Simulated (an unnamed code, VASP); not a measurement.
**SiO2 in VASP and in the unnamed code**

File INCAR:

```
  ALGO = Normal
  EDIFF = 1E-6
  ENCUT = 1340
  GGA = CA
  GGA_COMPAT = False
  ISIF = 2
  ISMEAR = 0
  LASPH = True
  LCHARG = True
  LELF = True
  LREAL = False
  LVHAR = True
  LWAVE = False
  NBANDS = 25
  NELM = 120
  PREC = Accurate
  SIGMA = 0.05
```

Contents of KPOINTS:

```
k-points
0
Gamma
  6 6 8
```

Contents of POSCAR:

```
SiO2
1.0
    4.0554000000      0.0000000000      0.0000000000
    0.0000000000      4.0554000000      0.0000000000
    0.0000000000      0.0000000000      2.9168000000
Si O
2 4
Direct
    0.5000000000      0.5000000000      0.5000000000
    0.0000000000      0.0000000000      0.0000000000
    0.6944252994      0.6944252994      0.0000000000
    0.1944252994      0.8055747006      0.5000000000
    0.3055747006      0.3055747006      0.0000000000
    0.8055747006      0.1944252994      0.5000000000
```

Input for the unnamed code:

```yaml
crystal:
  lattice:
    - [4.0554, 0.0, 0.0]
    - [0.0, 4.0554, 0.0]
    - [0.0, 0.0, 2.9168]
  atoms:
    - { symbol: Si, position: [0.5, 0.5, 0.5] }
    - { symbol: Si, position: [0.0, 0.0, 0.0] }
    - { symbol: O, position: [0.6944252994, 0.6944252994, 0.0] }
    - { symbol: O, position: [0.1944252994, 0.8055747006, 0.5] }
    - { symbol: O, position: [0.3055747006, 0.3055747006, 0.0] }
    - { symbol: O, position: [0.8055747006, 0.1944252994, 0.5] }
basis:
  ecutwfc: 520.0
kpoints:
  mp_grid: { grid: [6, 6, 8] }
hamiltonian:
  xc: lda
  pseudopotentials: { kind: paw, paw: { folder: soft_1 } }
scf:
  occupations: { method: gaussian, width: 0.05 }
output:
  forces: true
  stress: true
  eigenvalues: true
```

Alike in both runs: task single point; functional LDA; k mesh 6 × 6 × 8; occupations gaussian, width 0.05 eV; no spin polarisation.

|  | VASP | unnamed code |
| --- | --- | --- |
| version | VASP 6.6.1 | unnamed code |
| potentials or method | VASP PAW LDA potentials, release 64 (Si, O_h) | scalar-relativistic, plane waves, PAW |
| plane-wave cutoff (eV) | 1340 | 520 |
| valence electrons in the cell | 32 | 32 |

The unnamed code gave:

```
gap on the k mesh at the Fermi level (eV)                     : 4.60
least direct gap on the mesh (eV)                             : 4.60
pressure (GPa)                                                : -15.1
traceless stress, the component that is largest in VASP (GPa) : -30.55
rms of the force components (eV/Å)                            : 0.227
```

**Question.** Which values does VASP return?

**Answer.** gap on the k mesh at the Fermi level (eV): 4.61; least direct gap on the mesh (eV): 4.61; pressure (GPa): -14.7; traceless stress, the component that is largest in VASP (GPa): -30.48; rms of the force components (eV/Å): 0.223.

The unnamed code warns that its potentials were made for another functional, while VASP's fit it. LDA's correlation is that of Perdew and Zunger in VASP and of Perdew and Wang (1992) in the unnamed code. Atom by atom the forces differ by 0.004 eV/Å (rms over components).

Time and hardware:

|  | VASP | unnamed code |
| --- | --- | --- |
| wall time | not given | 4.4 s |
| run on | 1 core | 2 threads |
| processor | Intel Xeon Platinum 8488C (Sapphire Rapids) | Arm Neoverse N1 |
| launch command | `mpirun -np 1 vasp_std > vasp.out` | `dft run input.yaml --threads 2 --pin off --max-ram 4096MiB --backend cpu --events-out ev --progress --plain --runs-dir out` |

Each time is that of a single run on a shared host, so it is rough. A time includes anything else that the run computed. The unnamed code was a development build.
